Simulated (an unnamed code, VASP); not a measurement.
# BiP2: VASP beside the unnamed code

```xyz
3
Lattice="0.0000 3.1723 3.1723 3.1723 0.0000 3.1723 3.1723 3.1723 0.0000" Properties=species:S:1:pos:R:3 pbc="T T T"
Bi    0.0000    0.0000    0.0000
P     1.5862    1.5862    1.5862
P     4.7585    4.7585    4.7585
```

Alike in both runs: task relaxation of cell and atoms; functional PBE; k mesh 6 × 6 × 6; occupations gaussian, width 0.1 eV; no spin polarisation.

|  | VASP | unnamed code |
| --- | --- | --- |
| version | VASP 6.6.1 | unnamed code |
| potentials or method | VASP PAW PBE potentials, release 64 (Bi_d, P) | scalar-relativistic, plane waves, PAW |
| plane-wave cutoff (eV) | 600 | 420 |
| valence electrons in the cell | 25 | 25 |

```csv
,VASP,unnamed code,unnamed code less VASP
"gap on the k mesh at the Fermi level, each at its own relaxed structure (eV)",none,none,-
relaxed volume (Å³/atom),25.43,25.40,-0.026
relaxed length of the cell vector where the two differ most in proportion (Å),4.760,4.759,-0.0017
```

A gap of «none» marks a metal or a gap that the smearing closes.

Spin-orbit coupling is off throughout. Noted on VASP's run: the volume moved by over 15 %.

How long it took:

|  | VASP | unnamed code |
| --- | --- | --- |
| wall time | not given | 7.8 s |
| run on | 1 core | 1 thread |
| processor | Intel Xeon 6975P-C (Granite Rapids) | Arm Neoverse V1 |
| launch command | `mpirun -np 1 vasp_std > vasp.out` | `dft run input.yaml --threads 1 --pin off --max-ram 2560MiB --backend cpu --events-out ev --progress --plain --runs-dir out` |

Each time is that of a single run on a host shared with other jobs, which can slow it. The unnamed code's time covers its whole relaxation, of 5 steps. The unnamed code was a development build.
